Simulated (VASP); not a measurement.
# TaN (P6_3/mmc) in VASP: single point with PBE+U

Aim: the single point of TaN with PBE+U.

All numbers are computed with VASP 6.6.1; they aren't measurements. Logs are shortened: lines on timing, memory, paths and dates and some standing lists are left out, and cuts for length are marked.

### 1 The cell of the first run

The structure is hexagonal, space group P6_3/mmc (No. 194). Conventional cell: a = 3.048 Å, b = 3.048 Å, c = 4.918 Å, α = 90.00°, β = 90.00°, γ = 120.00°. Ta (site symmetry -3m) has 6 N at 2.15 Å and 2 Ta at 2.46 Å within 2.8 Å. N (site symmetry -6m2) has 6 Ta at 2.15 Å within 2.8 Å.

### 2 Single point, PBE+U, collinear spin

INCAR reads:

```
ALGO = Normal
EDIFF = 1E-6
ENCUT = 700
GGA = PE
GGA_COMPAT = F
ISIF = 2
ISMEAR = 0
ISPIN = 2
LASPH = T
LCHARG = F
LDAU = T
LDAUJ = 0.9 0
LDAUL = 2 -1
LDAUPRINT = 1
LDAUTYPE = 1
LDAUU = 4 0
LMAXMIX = 4
LORBIT = 11
LREAL = F
LWAVE = F
MAGMOM = 2 2 2 2 0 0 0 0
NBANDS = 50
NELM = 200
PREC = Accurate
SIGMA = 0.05
```

KPOINTS reads:

```
k-points
0
Gamma
  7 7 2
```

POSCAR reads:

```
TaN
1.0
    3.0480018400      0.0000000000      0.0000000000
   -1.5240009200      2.6396470300      0.0000000000
    0.0000000000      0.0000000000      9.8359995600
Ta N
4 4
Direct
    0.0000000000      0.0000000000      0.0000000000
    0.0000000000      0.0000000000      0.2500000000
    0.0000000000      0.0000000000      0.5000000000
    0.0000000000      0.0000000000      0.7500000000
    0.3333333333      0.6666666667      0.1250000000
    0.6666666667      0.3333333333      0.3750000000
    0.3333333333      0.6666666667      0.6250000000
    0.6666666667      0.3333333333      0.8750000000
```

Potentials or basis: VASP PAW PBE potentials, release 64 (Ta_sv_GW, N).

Launch:

```console
$ cat potpaw_PBE.64/Ta_sv_GW/POTCAR potpaw_PBE.64/N/POTCAR > POTCAR
$ mpirun -np 1 vasp_std > vasp.out
```

OUTCAR:

```text
EDIFF = 1E-6
   ENCUT = 700
   GGA = PE
   ISIF = 2
   ISMEAR = 0
   ISPIN = 2
   LASPH = T
   LORBIT = 11
   LREAL = F
   NELM = 200
   PREC = Accurate

 ion  position               nearest neighbor table
   1  0.000  0.000  0.000-   5 2.15   8 2.15   8 2.15   5 2.15   8 2.15   5 2.15   2 2.46   4 2.46

   2  0.000  0.000  0.250-   5 2.15   6 2.15   6 2.15   5 2.15   6 2.15   5 2.15   1 2.46   3 2.46

   3  0.000  0.000  0.500-   6 2.15   7 2.15   6 2.15   7 2.15   6 2.15   7 2.15   2 2.46   4 2.46
[... 14 lines left out ...]
 A1 = (   3.0480018400,   0.0000000000,   0.0000000000)
 A2 = (  -1.5240009200,   2.6396470300,   0.0000000000)
 A3 = (   0.0000000000,   0.0000000000,   9.8359995600)

Analysis of symmetry for initial positions (statically):
=====================================================================
 Subroutine PRICEL returns following result:

  LATTYP: Found a hexagonal cell.
 ALAT       =     3.0480018400
 C/A-ratio  =     1.6135160142
[... 12 lines left out ...]
 Subroutine GETGRP returns: Found 24 space group operations
 (whereof 12 operations were pure point group operations)
 out of a pool of 24 trial point group operations.

The static configuration has the point symmetry D_3d.
 The point group associated with its full space group is D_6h.

Analysis of symmetry for dynamics (positions and initial velocities):
=====================================================================
 Subroutine PRICEL returns following result:

  LATTYP: Found a hexagonal cell.
 ALAT       =     3.0480018400
 C/A-ratio  =     1.6135160142
[... 12 lines left out ...]
 Subroutine GETGRP returns: Found 24 space group operations
 (whereof 12 operations were pure point group operations)
 out of a pool of 24 trial point group operations.

The dynamic configuration has the point symmetry D_3d.
 The point group associated with its full space group is D_6h.

Analysis of structural, dynamic, and magnetic symmetry:
=====================================================================
 Subroutine PRICEL returns following result:

  LATTYP: Found a hexagonal cell.
 ALAT       =     3.0480018400
 C/A-ratio  =     1.6135160142
[... 12 lines left out ...]
 Subroutine GETGRP returns: Found 24 space group operations
 (whereof 12 operations were pure point group operations)
 out of a pool of 24 trial point group operations.

The overall configuration has the point symmetry D_3d.
 The point group associated with its full space group is D_6h.

 Subroutine INISYM returns: Found 24 space group operations
 (whereof 12 operations are pure point group operations),
 and found     2 'primitive' translations

[... 275 lines left out ...]

 E-fermi :  14.9139     XC(G=0): -14.1230

 val. band max:       14.9121801551   @ k =   0.4286   0.1429   0.5000
 cond. band min:      14.9575003186   @ k =   0.1429   0.0000   0.0000
 fundamental gap:      0.0453201635
 Fermi energy:        14.9139115834

 spin component 1

 k-point     1 :       0.0000    0.0000    0.0000
  band No.  band energies     occupation
      1     -54.6777      1.00000
      2     -54.5280      1.00000
      3     -54.5280      1.00000
      4     -54.3751      1.00000
      5     -22.8778      1.00000
      6     -21.4950      1.00000
[... 805 lines left out ...]
     47      20.3765      0.00000
     48      20.3765      0.00000
 Fermi energy:        14.9139115834

 spin component 2

 k-point     1 :       0.0000    0.0000    0.0000
  band No.  band energies     occupation
      1     -54.6777      1.00000
      2     -54.5280      1.00000
      3     -54.5280      1.00000
      4     -54.3751      1.00000
      5     -22.8778      1.00000
      6     -21.4950      1.00000
[... 805 lines left out ...]
     47      20.3766      0.00000
     48      20.3766      0.00000
 [bands above 48 left out]

------------------------ aborting loop because EDIFF is reached ----------------------------------------

  FORCE on cell =-STRESS in cart. coord.  units (eV):
  Direction    XX          YY          ZZ          XY          YZ          ZX
  --------------------------------------------------------------------------------------
  -------------------------------------------------------------------------------------
  Total       19.5909438     19.5909439     66.9975958      0.0000000      0.0000000      0.0000000
  in kB      396.6307284    396.6307301   1356.4076107      0.0000000      0.0000000      0.0000000
  external PRESSURE =     716.5563564 kB  Pullay stress =       0.0000000 kB

 VOLUME and BASIS-vectors are now :
 -----------------------------------------------------------------------------
  energy-cutoff  :      700.00
  volume of cell :       79.14
      direct lattice vectors                 reciprocal lattice vectors
     3.048001840  0.000000000  0.000000000     0.328083791  0.189419265  0.000000000
    -1.524000920  2.639647030  0.000000000     0.000000000  0.378838530  0.000000000
     0.000000000  0.000000000  9.835999560     0.000000000  0.000000000  0.101667349

 POSITION                                       TOTAL-FORCE (eV/Angst)
 -----------------------------------------------------------------------------------
      0.00000      0.00000      0.00000         0.000000     -0.000000      0.000000
      0.00000      0.00000      2.45900         0.000000     -0.000000      0.000000
      0.00000      0.00000      4.91800         0.000000     -0.000000      0.000000
      0.00000      0.00000      7.37700         0.000000     -0.000000      0.000000
     -0.00000      1.75976      1.22950        -0.000000      0.000000     -0.000000
      1.52400      0.87988      3.68850         0.000000     -0.000000     -0.000000
     -0.00000      1.75976      6.14750        -0.000000      0.000000     -0.000000
      1.52400      0.87988      8.60650         0.000000     -0.000000     -0.000000
 -----------------------------------------------------------------------------------
    total drift:                               -0.000000      0.000000      0.000000

  FREE ENERGIE OF THE ION-ELECTRON SYSTEM (eV)
  ---------------------------------------------------
  free  energy   TOTEN  =       -80.6570635957 eV

  energy  without entropy=      -80.6526056240  energy(sigma->0) =      -80.65483461

 total charge

# of ion       s       p       d       f       tot
--------------------------------------------------
    1        3.185   6.069   2.574   0.171  11.998
    2        3.185   6.069   2.574   0.171  11.998
    3        3.185   6.069   2.574   0.171  11.998
    4        3.185   6.069   2.574   0.171  11.998
    5        1.236   2.585   0.000   0.000   3.821
    6        1.236   2.585   0.000   0.000   3.821
    7        1.236   2.585   0.000   0.000   3.821
    8        1.236   2.585   0.000   0.000   3.821
--------------------------------------------------
tot         17.683  34.614  10.296   0.682  63.276

 magnetization (x)

# of ion       s       p       d       f       tot
--------------------------------------------------
    1       -0.000   0.000   0.000   0.000   0.000
    2       -0.000   0.000   0.000   0.000   0.000
    3       -0.000   0.000   0.000   0.000   0.000
    4       -0.000   0.000   0.000   0.000   0.000
    5        0.000  -0.000   0.000   0.000  -0.000
    6        0.000  -0.000   0.000   0.000  -0.000
    7        0.000  -0.000   0.000   0.000  -0.000
    8        0.000  -0.000   0.000   0.000  -0.000
--------------------------------------------------
tot         -0.000  -0.000   0.000   0.000   0.000
```

stdout:

```text
POSCAR found type information on POSCAR TaN
 POSCAR found :  2 types and       8 ions
 scaLAPACK will be used
 LDA part: xc-table for (Slater+PW92), standard interpolation
 POSCAR, INCAR and KPOINTS ok, starting setup
 FFT: planning ... GRIDC
 FFT: planning ... GRID_SOFT
 FFT: planning ... GRID
 WAVECAR not read
 entering main loop
```

Run time: 5.7 min. Hardware: 1 thread of Intel Xeon Platinum 8259CL at 2.50GHz (Skylake/Cascade Lake), shared host; peak memory 0.39 GiB.

Results:

- Free energy: -80.6571 eV
- Pressure: 71.7 GPa
- Band gap on the k mesh: zero (filled and empty bands overlap)
- Net moment: 0.00 μB per cell
- Valence electrons inside the program's atomic spheres: Ta 12.00; N 3.82

Levels at points of the mesh, in eV from the Fermi level:
Spin up:
| k point | band 33 | band 34 | band 35 | band 36 | band 37 | band 38 | band 39 | band 40 |
| --- | --- | --- | --- | --- | --- | --- | --- | --- |
| (0.00, 0.00, 0.00) | -3.89 | -1.76 | -1.76 | -0.58 | -0.58 | -0.14 | -0.14 | 0.07 |
| (0.00, 0.00, 0.50) | -3.19 | -3.19 | -1.24 | -1.24 | -1.24 | -1.24 | 0.40 | 0.40 |
Spin down:
```csv
k point,band 34,band 35,band 36,band 37,band 38,band 39
"(0.00, 0.00, 0.00)",-1.76,-1.76,-0.58,-0.58,-0.14,-0.14
"(0.00, 0.00, 0.50)",-3.19,-1.24,-1.24,-1.24,-1.24,0.40
```

Eigenvalues of the final occupation matrices:
```
    site  spin  trace               eigenvalues
site 1 d     1   1.31  0.22 0.22 0.25 0.25 0.37
site 1 d     2   1.31  0.22 0.22 0.25 0.25 0.37
site 2 d     1   1.31  0.22 0.22 0.25 0.25 0.37
site 2 d     2   1.31  0.22 0.22 0.25 0.25 0.37
site 3 d     1   1.31  0.22 0.22 0.25 0.25 0.37
site 3 d     2   1.31  0.22 0.22 0.25 0.25 0.37
site 4 d     1   1.31  0.22 0.22 0.25 0.25 0.37
site 4 d     2   1.31  0.22 0.22 0.25 0.25 0.37
```

Caveat: the stress differs along the axes, from 40 to 136 GPa; spin-orbit coupling is left out, which moves the levels of the heavy elements.

The gap in the log of VASP goes by the Fermi energy; the results here count the filled bands.